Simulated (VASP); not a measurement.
# Ge (I4_1/amd) in VASP: elastic constants with PBEsol

Aim: the elastic constants of Ge with PBEsol.

Everything below comes from runs of VASP 6.6.1. Logs are shortened: lines on timing, memory, paths and dates and some standing lists are left out, and cuts for length are marked.

### 1 The cell of the first run

The structure is tetragonal, space group I4_1/amd (No. 141). Conventional cell: a = 5.149 Å, b = 5.149 Å, c = 2.795 Å, α = 90.00°, β = 90.00°, γ = 90.00°. Ge (site symmetry -4m2) has 10 Ge at 2.67 to 3.32 Å within 3.5 Å.

### 2 Elastic constants, PBEsol

The input, INCAR:

```
SYSTEM = Ge
PREC = Accurate
ENCUT = 600
EDIFF = 1E-8
ISMEAR = -1
SIGMA = 0.05
LREAL = .FALSE.
LASPH = .TRUE.
NELM = 60
ALGO = Fast
ISIF = 3
LWAVE = .FALSE.
LCHARG = .FALSE.
GGA = PS
IBRION = 6
NFREE = 2
POTIM = 0.015
NSW = 1
```

The input, KPOINTS:

```
regular mesh
0
G
  10 10 10
  0 0 0
```

The input, POSCAR:

```
Ge
1.0
   -2.5744897190      2.5744897190      1.3974126432
    2.5744897190     -2.5744897190      1.3974126432
    2.5744897190      2.5744897190     -1.3974126432
Ge
2
Direct
    0.5000000000      0.5000000000      0.0000000000
    0.2500000000      0.7500000000      0.5000000000
```

Potentials or basis: VASP PAW PBE potentials, release 64 (Ge_d).

Command:

```
$ cat potpaw_PBE.64/Ge_d/POTCAR > POTCAR
$ mpirun -np 1 vasp_std > vasp.out
```

OUTCAR:

```text
SYSTEM = Ge
   PREC = Accurate
   ENCUT = 600
   EDIFF = 1E-8
   ISMEAR = -1
   LREAL = .FALSE.
   LASPH = .TRUE.
   NELM = 60
   ISIF = 3
   GGA = PS
   IBRION = 6
   NFREE = 2
   POTIM = 0.015
   NSW = 1

 ion  position               nearest neighbor table
   1  0.500  0.500  0.000-   2 2.67   2 2.67   2 2.67   2 2.67
   2  0.250  0.750  0.500-   1 2.67   1 2.67   1 2.67   1 2.67

  LATTYP: Found a body centered tetragonal cell.
 ALAT       =     5.1489794380
 C/A-ratio  =     0.5427920853

  Lattice vectors:

 A1 = (  -2.5744897190,   2.5744897190,   1.3974126432)
 A2 = (   2.5744897190,  -2.5744897190,   1.3974126432)
 A3 = (   2.5744897190,   2.5744897190,  -1.3974126432)

Analysis of symmetry for initial positions (statically):
=====================================================================
 Subroutine PRICEL returns:
 Original cell was already a primitive cell.

 Routine SETGRP: Setting up the symmetry group for a
 body centered tetragonal supercell.

 Subroutine GETGRP returns: Found 16 space group operations
 (whereof  8 operations were pure point group operations)
 out of a pool of 16 trial point group operations.

The static configuration has the point symmetry D_2d.
 The point group associated with its full space group is D_4h.

Analysis of symmetry for dynamics (positions and initial velocities):
=====================================================================
 Subroutine PRICEL returns:
 Original cell was already a primitive cell.

 Routine SETGRP: Setting up the symmetry group for a
 body centered tetragonal supercell.

 Subroutine GETGRP returns: Found 16 space group operations
 (whereof  8 operations were pure point group operations)
 out of a pool of 16 trial point group operations.

The dynamic configuration has the point symmetry D_2d.
 The point group associated with its full space group is D_4h.

 Subroutine INISYM returns: Found 16 space group operations
 (whereof  8 operations are pure point group operations),
 and found     1 'primitive' translations

----------------------------------------------------------------------------------------

                                     Primitive cell

  volume of cell :      37.0482

  direct lattice vectors                    reciprocal lattice vectors
    -2.574489719  2.574489719  1.397412643     0.000000000  0.194213244  0.357804119
     2.574489719 -2.574489719  1.397412643     0.194213244  0.000000000  0.357804119
     2.574489719  2.574489719 -1.397412643     0.194213244  0.194213244  0.000000000

  length of vectors
     3.899840602  3.899840602  3.899840602     0.407114937  0.407114937  0.274659004

  position of ions in fractional coordinates (direct lattice)
     0.500000000  0.500000000  0.000000000
     0.250000000  0.750000000  0.500000000

  ion indices of the primitive-cell ions
   primitive index   ion index
                 1           1
                 2           2

----------------------------------------------------------------------------------------

 KPOINTS: regular mesh

Automatic generation of k-mesh.
 Grid dimensions read from file:
 generate k-points for:   10   10   10

 Generating k-lattice:

  Cartesian coordinates                     Fractional coordinates (reciprocal lattice)
     0.000000000  0.019421324  0.035780412     0.100000000  0.000000000  0.000000000
     0.019421324  0.000000000  0.035780412     0.000000000  0.100000000  0.000000000
     0.019421324  0.019421324  0.000000000     0.000000000  0.000000000  0.100000000

  Length of vectors
     0.040711494  0.040711494  0.027465900

  Shift w.r.t. Gamma in fractional coordinates (k-lattice)
     0.000000000  0.000000000  0.000000000

 Subroutine IBZKPT returns following result:
 ===========================================

 Found    102 irreducible k-points:

 Following reciprocal coordinates:
            Coordinates               Weight
  0.000000  0.000000  0.000000      1.000000
  0.100000  0.000000  0.000000      8.000000
  0.200000  0.000000  0.000000      8.000000
  0.300000  0.000000 -0.000000      8.000000
  0.400000  0.000000 -0.000000      8.000000
[... 48 lines left out ...]
   PSTRESS=    0.0 pullay stress
   NELECT =      28.0000    total number of electrons
   NUPDOWN=      -1.0000    fix difference up-down
   EMIN   =  10.00;   EMAX   =-10.00  energy-range for DOS
   EFERMI =   0.00;   METHOD = LEGACY
   ISMEAR =    -1;   SIGMA  =   0.05  broadening in eV -4-tet -1-fermi 0-gaus
   EFERMI_NEDOS =   21; number of points for ismear=-14 and -15
   IALGO  =     68    algorithm
   IMIX   =      4    mixing-type and parameters
     AMIX     =   0.40;   BMIX     =  1.00
     AMIX_MAG =   1.60;   BMIX_MAG =  1.00
  volume/ion in A,a.u.               =      18.52       125.01
  Fermi-wavevector in a.u.,A,eV,Ry     =   1.491209  2.817976 30.255333  2.223704
  Thomas-Fermi vector in A             =   2.603893
   LORBIT       =      0    0 simple, 1 ext, 2 COOP (PROOUT), +10 PAW based schemes
   GGA     = PS    functional components
   LHFCALC =     F    Hartree Fock is set to
   AEXX    =    0.0000 exact exchange contribution
   IVDW    =     0    specifies the selected vdW correction
   LEPSILON=     F    determine dielectric tensor
   LRPA    =     F    only Hartree local field effects (RPA)
 finite differences with symmetry
 non-spin polarized calculation
 RMM-DIIS sequential band-by-band and
  energy-cutoff  :      600.00
  volume of cell :       37.05
 maximum number of plane-waves:      1258
   NGX = 15   NGY = 15   NGZ = 15

--------------------------------------- Ionic step        1  -------------------------------------------

 number of electron      28.0000000 magnetization

 Free energy of the ion-electron system (eV)
  ---------------------------------------------------
  ext. energy  EPLUGINS =         0.00000000
  ---------------------------------------------------
  free energy    TOTEN  =        -9.53719648 eV

  energy without entropy =       -9.53081136  energy(sigma->0) =       -9.53400392

------------------------ aborting loop because EDIFF is reached ----------------------------------------

  FORCE on cell =-STRESS in cart. coord.  units (eV):
  Direction    XX          YY          ZZ          XY          YZ          ZX
  --------------------------------------------------------------------------------------
  -------------------------------------------------------------------------------------
  Total       -0.1768984     -0.1768984     -0.0960209      0.0000000      0.0000000      0.0000000
  in kB       -7.6501067     -7.6501067     -4.1524984      0.0000000      0.0000000      0.0000000
  external PRESSURE =      -6.4842373 kB  Pullay stress =       0.0000000 kB
[... 89 lines left out ...]
  FREE ENERGIE OF THE ION-ELECTRON SYSTEM (eV)
  ---------------------------------------------------
  free  energy   TOTEN  =        -9.5363714167 eV

  energy  without entropy=       -9.5306978039  energy(sigma->0) =       -9.53353461

[... ionic steps 4 to 14 ...]

--------------------------------------- Ionic step       15  -------------------------------------------

 number of electron      28.0000001 magnetization

------------------------ aborting loop because EDIFF is reached ----------------------------------------
[... 67 lines left out ...]
--------------------------------------- Ionic step       17  -------------------------------------------

 number of electron      28.0000005 magnetization

 Free energy of the ion-electron system (eV)
  ---------------------------------------------------
  ext. energy  EPLUGINS =         0.00000000
  ---------------------------------------------------
  free energy    TOTEN  =        -9.53713672 eV

  energy without entropy =       -9.53075596  energy(sigma->0) =       -9.53394634

 E-fermi :   6.6915     XC(G=0): -11.4690

 val. band max:        6.6882800072   @ k =   0.3000  -0.2000   0.2000
 cond. band min:       6.6948099696   @ k =  -0.3000   0.3000   0.0000
 fundamental gap:      0.0065299624
 Fermi energy:         6.6914673328

 k-point     1 :       0.0000    0.0000    0.0000
  band No.  band energies     occupation
      1     -18.0130      2.00000
      2     -17.9678      2.00000
      3     -17.9372      2.00000
      4     -17.9356      2.00000
      5     -17.8316      2.00000
      6     -17.8269      2.00000
[... 481 lines left out ...]
      5     -17.8587      2.00000
      6     -17.8251      2.00000
[... 10 lines left out ...]
     17      12.3498      0.00000
     18      13.1410      0.00000

 [... further k-points ...]
[... 5 lines left out ...]
  --------------------------------------------------------------------------------------
  -------------------------------------------------------------------------------------
  Total       -0.1569713     -0.2078323     -0.1021649      0.0000000      0.0000000      0.0000000
  in kB       -6.7883427     -8.9878650     -4.4181975      0.0000000      0.0000000      0.0000000
  external PRESSURE =      -6.7314684 kB  Pullay stress =       0.0000000 kB
[... 17 lines left out ...]
  FREE ENERGIE OF THE ION-ELECTRON SYSTEM (eV)
  ---------------------------------------------------
  free  energy   TOTEN  =        -9.5371367235 eV

  energy  without entropy=       -9.5307559644  energy(sigma->0) =       -9.53394634

 INTERNAL STRAIN TENSORS FROM STRAINED CELLS
 ============================================

 INTERNAL STRAIN TENSOR FOR ION    1 for displacements in x,y,z  (eV/Angst):
          X           Y           Z          XY          YZ          ZX
  --------------------------------------------------------------------------------
  x     0.00000     0.00000     0.00000     0.00000     0.00000    -1.24654
  y    -0.00000    -0.00000    -0.00000     0.00000     1.24342     0.00000
  z    -1.79373     1.79352     0.00000     0.00007     0.00009     0.00004

 INTERNAL STRAIN TENSORS FROM DISPLACED ATOMS
 ============================================

 INTERNAL STRAIN TENSOR FOR ION    1 for displacements in x,y,z  (eV/Angst):
          X           Y           Z          XY          YZ          ZX
  --------------------------------------------------------------------------------
  x     0.00000     0.00000     0.00000     0.00000     0.00000    -1.31518
  y     0.00000     0.00000     0.00000     0.00000     1.31519     0.00000
  z    -1.69623     1.69623     0.00000     0.00000     0.00000     0.00000

 INTERNAL STRAIN TENSOR FOR ION    2 for displacements in x,y,z  (eV/Angst):
          X           Y           Z          XY          YZ          ZX
  --------------------------------------------------------------------------------
  x     0.00000     0.00000     0.00000     0.00000     0.00000     1.31518
  y     0.00000     0.00000     0.00000     0.00000    -1.31519     0.00000
  z     1.69623    -1.69623     0.00000     0.00000     0.00000     0.00000

 Eigenvectors and eigenvalues of the dynamical matrix
 ----------------------------------------------------

   1 f  =    5.210120 THz    32.736152 2PiTHz  173.790907 cm-1    21.547317 meV
             X         Y         Z           dx          dy          dz
      0.000000  0.000000  1.397413     0.121049   -0.696669   -0.000000
      2.574490  0.000000  0.698706    -0.121049    0.696669   -0.000000
[... 16 lines left out ...]
   5 f  =    0.000000 THz     0.000000 2PiTHz    0.000002 cm-1     0.000000 meV
             X         Y         Z           dx          dy          dz
      0.000000  0.000000  1.397413     0.707107   -0.000000    0.000000
      2.574490  0.000000  0.698706     0.707107   -0.000000    0.000000

   6 f/i=    0.000000 THz     0.000000 2PiTHz    0.000000 cm-1     0.000000 meV
             X         Y         Z           dx          dy          dz
      0.000000  0.000000  1.397413    -0.000000   -0.268452   -0.654166
      2.574490  0.000000  0.698706    -0.000000   -0.268452   -0.654166

--------------------------------------------------------------------------------------------------------

 ELASTIC MODULI CONTR FROM IONIC RELAXATION (kBar)
 Direction    XX          YY          ZZ          XY          YZ          ZX
 --------------------------------------------------------------------------------
 XX        -215.0544    215.0544      0.0000      0.0000     -0.0000      0.0000
 YY         215.0544   -215.0544      0.0000      0.0000      0.0000      0.0000
 ZZ           0.0000      0.0000      0.0000      0.0000      0.0000      0.0000
 XY           0.0000      0.0000      0.0000      0.0000      0.0000      0.0000
 YZ          -0.0000      0.0000      0.0000      0.0000    -18.5506      0.0000
 ZX           0.0000      0.0000      0.0000      0.0000      0.0000    -18.5505
 --------------------------------------------------------------------------------

 TOTAL ELASTIC MODULI (kBar)
 Direction    XX          YY          ZZ          XY          YZ          ZX
 --------------------------------------------------------------------------------
 XX        1179.6622    508.4655    701.9869      0.0000     -0.0000      0.0000
 YY         508.4655   1179.6622    701.9869      0.0000      0.0000      0.0000
 ZZ         701.9869    701.9869    986.7697      0.0000      0.0000      0.0000
 XY           0.0000      0.0000      0.0000    625.2782     -0.0000      0.0000
 YZ          -0.0000      0.0000      0.0000     -0.0000    535.6934      0.0000
 ZX           0.0000      0.0000      0.0000      0.0000      0.0000    535.6933
 --------------------------------------------------------------------------------
```

Run time: 1.7 h. Hardware: 1 thread of Oxide Virtual Turin-like, shared host; peak memory 0.44 GiB.

What came out:

* Voigt bulk modulus: 79 GPa
* Highest phonon frequency at Γ: 174 cm⁻¹

Phonon frequencies in cm⁻¹ (negative: imaginary):
```tsv
q point	frequencies
(0.000, 0.000, 0.000)	0 0 0 66 174 174
```

Elastic tensor in Voigt notation (GPa, in the Cartesian axes of the cell as first typed):
```
117  50  70   0   0   0
 50 117  70   0   0   0
 70  70  98   0   0   0
  0   0   0  54   0   0
  0   0   0   0  54   0
  0   0   0   0   0  63
```

Clamped-ion elastic tensor (GPa):
```
139  29  70   0   0   0
 29 139  70   0   0   0
 70  70  98   0   0   0
  0   0   0  55   0   0
  0   0   0   0  55   0
  0   0   0   0   0  63
```

Note on the elastic constants: the cell is under a tension of 0.65 GPa (a pressure of −0.65 GPa), the mean of the first three numbers on OUTCAR's first "in kB" line. By the convention of its IBRION = 6 tables, VASP leaves the pressure out of the nine constants of the upper-left block (C11, C12, …, C33). The slopes of stress against strain, which give the moduli and decide stability, include it. So 0.65 GPa was taken from those nine, and the others, such as C44, are unchanged. That makes C11 117 GPa in place of 118, and the Voigt bulk modulus 79 GPa in place of 80. The table in the OUTCAR excerpt is as VASP printed it.

Caveat: the PAW data sets were made with another functional, which shifts forces and pressure a little.
